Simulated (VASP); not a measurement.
# MgSn2O3 (R-3m) in VASP: single point with PBE

Aim: the single point of MgSn2O3 with PBE.

Program: VASP 6.6.1. These are calculated values, not measurements. Logs are shortened: lines on timing, memory, paths and dates and some standing lists are left out, and cuts for length are marked.

## (1) The cell of the first run

The structure is trigonal, space group R-3m (No. 166). Conventional cell: a = 5.901 Å, b = 5.901 Å, c = 9.062 Å, α = 90.00°, β = 90.00°, γ = 120.00°. Within 3.0 Å of Mg (site symmetry -3m) lie 6 O at 2.28 Å and 2 Sn at 2.86 Å. Sn (site symmetry 3m) has 3 O at 2.17 Å and 1 Mg at 2.86 Å within 2.9 Å. Within 3.0 Å of O (site symmetry 2/m) lie 2 Sn at 2.17 Å and 2 Mg at 2.28 Å and 4 O at 2.95 Å.

The cell was generated, and may not be a known phase.

## (2) Single point, PBE

File INCAR:

```
SYSTEM = MgSn2O3
  ALGO = Normal
  EDIFF = 1E-6
  ENCUT = 520
  GGA = PE
  ISIF = 2
  ISMEAR = 0
  LASPH = .True.
  LCHARG = .False.
  LREAL = .False.
  LWAVE = .False.
  NBANDS = 33
  NELM = 80
  PREC = Accurate
  SIGMA = 0.02
```

File KPOINTS:

```
k-points
0
Gamma
  12 12 12
  0 0 0
```

File POSCAR:

```
MgSn2O3
1.0
    2.9506168406      1.7035394272      3.0207815399
   -2.9506168406      1.7035394272      3.0207815399
    0.0000000000     -3.4070788544      3.0207815399
Mg Sn O
1 2 3
Direct
    0.0000000000      0.0000000000      0.0000000000
    0.6844102443      0.6844102443      0.6844102443
    0.3155897557      0.3155897557      0.3155897557
    0.0000000000      0.5000000000      0.0000000000
    0.5000000000      0.0000000000      0.0000000000
    0.0000000000      0.0000000000      0.5000000000
```

Potentials or basis: VASP PAW PBE potentials, release 64 (Mg, Sn_d, O).

Started as:

```console
cat potpaw_PBE.64/Mg/POTCAR potpaw_PBE.64/Sn_d/POTCAR potpaw_PBE.64/O/POTCAR > POTCAR
mpirun -np 1 vasp_std > vasp.out
```

OUTCAR:

```text
SYSTEM = MgSn2O3
   EDIFF = 1E-6
   ENCUT = 520
   GGA = PE
   ISIF = 2
   ISMEAR = 0
   LASPH = .True.
   LREAL = .False.
   NELM = 80
   PREC = Accurate

 ion  position               nearest neighbor table
   1  0.000  0.000  0.000-   4 2.28   5 2.28   4 2.28   5 2.28   6 2.28   6 2.28   2 2.86   3 2.86
                             3 3.41   2 3.41   3 3.41   2 3.41   3 3.41   2 3.41
   2  0.684  0.684  0.684-   4 2.17   5 2.17   6 2.17   1 2.86   3 3.34   1 3.41   1 3.41   1 3.41
                             3 3.42   3 3.42   3 3.42
   3  0.316  0.316  0.316-   4 2.17   5 2.17   6 2.17   1 2.86   2 3.34   1 3.41   1 3.41   1 3.41
                             2 3.42   2 3.42   2 3.42
   4  0.000  0.500  0.000-   2 2.17   3 2.17   1 2.28   1 2.28
   5  0.500  0.000  0.000-   2 2.17   3 2.17   1 2.28   1 2.28
   6  0.000  0.000  0.500-   2 2.17   3 2.17   1 2.28   1 2.28

  LATTYP: Found a trigonal (rhomboedric) cell.
 ALAT       =     4.5533841735
 COS(alpha) =     0.1601783971

  Lattice vectors:

 A1 = (   2.9506168406,   1.7035394272,   3.0207815399)
 A2 = (  -2.9506168406,   1.7035394272,   3.0207815399)
 A3 = (   0.0000000000,  -3.4070788544,   3.0207815399)

Analysis of symmetry for initial positions (statically):
=====================================================================
 Subroutine PRICEL returns:
 Original cell was already a primitive cell.

 Routine SETGRP: Setting up the symmetry group for a
 trigonal (rhombohedral) supercell.

 Subroutine GETGRP returns: Found 12 space group operations
 (whereof 12 operations were pure point group operations)
 out of a pool of 12 trial point group operations.

The static configuration has the point symmetry D_3d.

Analysis of symmetry for dynamics (positions and initial velocities):
=====================================================================
 Subroutine PRICEL returns:
 Original cell was already a primitive cell.

 Routine SETGRP: Setting up the symmetry group for a
 trigonal (rhombohedral) supercell.

 Subroutine GETGRP returns: Found 12 space group operations
 (whereof 12 operations were pure point group operations)
 out of a pool of 12 trial point group operations.

The dynamic configuration has the point symmetry D_3d.

 Subroutine INISYM returns: Found 12 space group operations
 (whereof 12 operations are pure point group operations),
 and found     1 'primitive' translations

[... 106 lines left out ...]
   IBRION =     -1    ionic relax: 0-MD 1-quasi-New 2-CG
   NFREE  =      0    steps in history (QN), initial steepest desc. (CG)
   ISIF   =      2    stress and relaxation
   ISYM   =      2    0-nonsym 1-usesym 2-fastsym
   POTIM  = 0.5000    time-step for ionic-motion
   TEBEG  =    0.0;   TEEND  =   0.0 temperature during run
   PSTRESS=    0.0 pullay stress
   NELECT =      48.0000    total number of electrons
   NUPDOWN=      -1.0000    fix difference up-down
   EMIN   =  10.00;   EMAX   =-10.00  energy-range for DOS
   EFERMI =   0.00;   METHOD = LEGACY
   ISMEAR =     0;   SIGMA  =   0.02  broadening in eV -4-tet -1-fermi 0-gaus
   EFERMI_NEDOS =   21; number of points for ismear=-14 and -15
   IALGO  =     38    algorithm
   IMIX   =      4    mixing-type and parameters
     AMIX     =   0.40;   BMIX     =  1.00
     AMIX_MAG =   1.60;   BMIX_MAG =  1.00
  volume/ion in A,a.u.               =      15.18       102.47
  Fermi-wavevector in a.u.,A,eV,Ry     =   1.322239  2.498670 23.787293  1.748317
  Thomas-Fermi vector in A             =   2.451935
   LORBIT       =      0    0 simple, 1 ext, 2 COOP (PROOUT), +10 PAW based schemes
   GGA     = PE    functional components
   LHFCALC =     F    Hartree Fock is set to
   AEXX    =    0.0000 exact exchange contribution
   IVDW    =     0    specifies the selected vdW correction
   LEPSILON=     F    determine dielectric tensor
   LRPA    =     F    only Hartree local field effects (RPA)
 non-spin polarized calculation
 Gauss-broadening in eV      SIGMA  =   0.02
  energy-cutoff  :      520.00
  volume of cell :       91.10
 maximum number of plane-waves:      2471
 NGX is ok and might be reduce to    36

 number of electron      47.9999985 magnetization

 Free energy of the ion-electron system (eV)
  ---------------------------------------------------
  ext. energy  EPLUGINS =         0.00000000
  ---------------------------------------------------
  free energy    TOTEN  =       -32.88301715 eV

  energy without entropy =      -32.88301715  energy(sigma->0) =      -32.88301715

 E-fermi :   6.9953     XC(G=0): -10.3993

 val. band max:        6.8410831568   @ k =   0.0000   0.0000   0.0000
 cond. band min:       7.1652510321   @ k =   0.0000   0.0000   0.0000
 fundamental gap:      0.3241678753
 Fermi energy:         6.9953047058

 k-point     1 :       0.0000    0.0000    0.0000
  band No.  band energies     occupation
      1     -15.2417      2.00000
      2     -15.2417      2.00000
      3     -15.0371      2.00000
      4     -15.0371      2.00000
      5     -15.0187      2.00000
      6     -15.0013      2.00000
[... 853 lines left out ...]
     32      15.1965      0.00000
     33      15.4915      0.00000

 [... further k-points ...]

------------------------ aborting loop because EDIFF is reached ----------------------------------------

  FORCE on cell =-STRESS in cart. coord.  units (eV):
  Direction    XX          YY          ZZ          XY          YZ          ZX
  --------------------------------------------------------------------------------------
  -------------------------------------------------------------------------------------
  Total       -0.0228799     -0.0228799     -0.0085028      0.0000000      0.0000000      0.0000000
  in kB       -0.4023735     -0.4023735     -0.1495329      0.0000000      0.0000000      0.0000000
  external PRESSURE =      -0.3180933 kB  Pullay stress =       0.0000000 kB

 VOLUME and BASIS-vectors are now :
 -----------------------------------------------------------------------------
  energy-cutoff  :      520.00
  volume of cell :       91.10
      direct lattice vectors                 reciprocal lattice vectors
     2.950616841  1.703539427  3.020781540     0.169456092  0.097835521  0.110346720
    -2.950616841  1.703539427  3.020781540    -0.169456092  0.097835521  0.110346720
     0.000000000 -3.407078854  3.020781540     0.000000000 -0.195671041  0.110346720

 POSITION                                       TOTAL-FORCE (eV/Angst)
 -----------------------------------------------------------------------------------
      0.00000      0.00000      0.00000        -0.000000     -0.000000     -0.000000
      0.00000      0.00000      6.20236        -0.000000      0.000000     -0.061604
      0.00000      0.00000      2.85998        -0.000000      0.000000      0.061604
     -1.47531      0.85177      1.51039         0.000000     -0.000000      0.000000
      1.47531      0.85177      1.51039        -0.000000     -0.000000     -0.000000
      0.00000     -1.70354      1.51039         0.000000     -0.000000      0.000000
 -----------------------------------------------------------------------------------
    total drift:                                0.000000     -0.000000      0.000000

  FREE ENERGIE OF THE ION-ELECTRON SYSTEM (eV)
  ---------------------------------------------------
  free  energy   TOTEN  =       -32.8830171490 eV

  energy  without entropy=      -32.8830171490  energy(sigma->0) =      -32.88301715
```

OSZICAR:

```text
N       E                     dE             d eps       ncg     rms          rms(c)
DAV:   1     0.533460398238E+03    0.53346E+03   -0.23259E+04 13449   0.206E+03
DAV:   2     0.505251462658E+02   -0.48294E+03   -0.45216E+03 13106   0.558E+02
DAV:   3    -0.338784627278E+02   -0.84404E+02   -0.81251E+02 14994   0.192E+02
DAV:   4    -0.384551187785E+02   -0.45767E+01   -0.45476E+01 14338   0.488E+01
DAV:   5    -0.385793564119E+02   -0.12424E+00   -0.12416E+00 14933   0.861E+00    0.139E+01
DAV:   6    -0.329568090519E+02    0.56225E+01   -0.19760E+01 20011   0.538E+01    0.573E+00
DAV:   7    -0.329368083873E+02    0.20001E-01   -0.26700E+00 13046   0.921E+00    0.297E+00
DAV:   8    -0.329025783277E+02    0.34230E-01   -0.46314E-01 16104   0.460E+00    0.918E-01
DAV:   9    -0.328817017426E+02    0.20877E-01   -0.64765E-02 20620   0.259E+00    0.204E-01
DAV:  10    -0.328831716223E+02   -0.14699E-02   -0.89108E-03 13954   0.761E-01    0.102E-01
DAV:  11    -0.328830119335E+02    0.15969E-03   -0.88308E-04 20499   0.261E-01    0.410E-02
DAV:  12    -0.328830241263E+02   -0.12193E-04   -0.11932E-04 13038   0.642E-02    0.408E-02
DAV:  13    -0.328830204045E+02    0.37218E-05   -0.49700E-05 17601   0.800E-02    0.116E-02
DAV:  14    -0.328830170765E+02    0.33281E-05   -0.76925E-06 17408   0.293E-02    0.529E-03
DAV:  15    -0.328830171490E+02   -0.72513E-07   -0.12494E-06  7887   0.112E-02
   1 F= -.32883017E+02 E0= -.32883017E+02  d E =-.980513E-31
```

It took 7 min on 1 thread of Intel Xeon Platinum 8259CL at 2.50GHz (Skylake/Cascade Lake), shared host; peak memory 0.57 GiB.

What came out:

| Property | Result |
| --- | --- |
| Free energy | -32.8830 eV |
| Pressure | 0.0 GPa |
| Largest force | 0.062 eV/Å |
| Band gap on the k mesh | 0.32 eV |

Forces on the atoms (eV/Å):
```
Mg   0.000  0.000  0.000
Sn   0.000  0.000 -0.062
Sn   0.000  0.000  0.062
O    0.000  0.000  0.000
O    0.000  0.000  0.000
O    0.000  0.000  0.000
```

Levels at points of the mesh, in eV from the valence-band top:
| k point | band 21 | band 22 | band 23 | band 24 | band 25 | band 26 | band 27 | band 28 |
| --- | --- | --- | --- | --- | --- | --- | --- | --- |
| (0.00, 0.00, 0.00) | -3.00 | -3.00 | -2.69 | 0.00 | 0.32 | 0.32 | 1.90 | 3.41 |
| (0.50, 0.00, 0.00) | -3.59 | -3.22 | -2.84 | -2.21 | 2.12 | 2.62 | 3.41 | 4.06 |
| (0.50, 0.50, 0.00) | -3.56 | -2.78 | -2.43 | -1.78 | 1.00 | 2.92 | 3.18 | 4.80 |
| (0.50, 0.50, 0.50) | -3.14 | -3.14 | -2.37 | -0.57 | 1.15 | 2.95 | 2.95 | 3.07 |

Caveat: semilocal functionals underestimate gaps, and a narrow one can read as zero; spin-orbit coupling is left out, which moves the levels of the heavy elements. A k mesh can miss the band edges.
